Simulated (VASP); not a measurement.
Here is a VASP 6.6.1 calculation.

Contents of INCAR:

```
SYSTEM = Ca2Re
PREC = Accurate
ENCUT = 600
EDIFF = 1E-6
ISMEAR = 0
SIGMA = 0.1
LREAL = .FALSE.
LASPH = .TRUE.
NELM = 200
ALGO = Normal
ISIF = 2
LWAVE = .FALSE.
LCHARG = .TRUE.
ISPIN = 2
MAGMOM = 0 0 1
LORBIT = 11
LMAXMIX = 4
GGA = PE
LELF = .TRUE.
LVHAR = .TRUE.
NBANDS = 24
GGA_COMPAT = .FALSE.
```

KPOINTS

```
Automatic mesh
0
G
  4 4 4
  0 0 0
```

POSCAR

```
Ca2Re
1.0
    0.0000000000      3.5375025563      3.5375025563
    3.5375025563      0.0000000000      3.5375025563
    3.5375025563      3.5375025563      0.0000000000
Ca Re
2 1
Direct
    0.2500000000      0.2500000000      0.2500000000
    0.7500000000      0.7500000000      0.7500000000
    0.0000000000      0.0000000000      0.0000000000
```

Potentials or basis: VASP PAW PBE potentials, release 64 (Ca_sv, Re).

Command:

```sh
$ cat potpaw_PBE.64/Ca_sv/POTCAR potpaw_PBE.64/Re/POTCAR > POTCAR
$ mpirun -np 1 vasp_std > vasp.out
```

(1) What does it give for the pressure?

(2) Predict the site moments.

(3) Predict the net moment.

Results:

(1) 1.0 GPa.

(2) Ca -0.00; Re +1.72 μB.

(3) 1.84 μB per cell.

Caveat: the k points lie up to 0.38 Å⁻¹ apart.

Timing: the PBE single point behind this (3 atoms in its input) needed 48 s of wall time on one MPI rank of Intel Xeon 8481C. The host was shared with other jobs, which can slow a run.
